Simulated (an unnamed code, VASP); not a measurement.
One calculation of B, two programs

Contents of INCAR:

```
PREC = Accurate
ENCUT = 500
EDIFF = 1E-6
ISMEAR = -1
SIGMA = 0.05
LREAL = False
LASPH = True
NELM = 120
ALGO = Normal
ISIF = 2
LWAVE = False
LCHARG = True
LELF = True
LVHAR = True
NBANDS = 10
GGA_COMPAT = False
```

Contents of KPOINTS:

```
regular mesh
0
Gamma
  16 16 9
```

File POSCAR:

```
B
1.0
    2.1003865828      0.0000000000      0.0000000000
   -1.0501932914      1.8189881384      0.0000000000
    0.0000000000      0.0000000000      3.4026262641
B
2
Direct
    0.2333333333      0.6166666667      0.1750000000
    0.7666666667      0.3833333333      0.8250000000
```

Input for the unnamed code:

```yaml
crystal:
  lattice:
    - [2.1003865828, 0.0, 0.0]
    - [-1.0501932914, 1.8189881384, 0.0]
    - [0.0, 0.0, 3.4026262641]
  atoms:
    - { symbol: B, position: [0.2333333333, 0.6166666667, 0.175] }
    - { symbol: B, position: [0.7666666667, 0.3833333333, 0.825] }
kpoints:
  mp_grid: { grid: [16, 16, 9] }
scf:
  occupations: { method: fermi_dirac, width: 0.05 }
hamiltonian:
  xc: lda
  pseudopotentials: { kind: all_electron, lapw: { basis_error: 0.001 } }
output:
  forces: true
  stress: true
  eigenvalues: true
  populations: true
```

Change from the starting cell: shortest bond scaled by 0.7.

Alike in both runs: task single point; functional LDA; k mesh 16 × 16 × 9; occupations fermi-dirac, width 0.05 eV; no spin polarisation.

```csv
,VASP,unnamed code
version,VASP 6.6.1,unnamed code
potentials or method,"VASP PAW LDA potentials, release 64 (B), cutoff 500 eV","all-electron LAPW, scalar-relativistic"
```

|  | VASP | unnamed code | unnamed code less VASP |
| --- | --- | --- | --- |
| pressure (GPa) | 27.0 | 26.6 | -0.43 |
| traceless stress, the component that is largest in VASP (GPa) | 49.71 | 49.77 | +0.055 |
| rms of the force components (eV/Å) | 3.412 | 3.399 | -0.0129 |

LDA's correlation is that of Perdew and Zunger in VASP and of Perdew and Wang (1992) in the unnamed code. Atom by atom the forces differ by 0.014 eV/Å (rms over components). The unnamed code ran all-electron here, and VASP with PAW potentials.

Time and hardware:

- unnamed code: 42 s of wall time on 1 thread of an Arm Neoverse V1, started by `dft run input.yaml --threads 1 --pin off --max-ram 2048MiB --backend cpu --events-out ev --progress --plain --runs-dir out`.

Each run was timed once on a shared host, so it is rough. A run may also have computed things that aren't shown. The unnamed code was a development build.
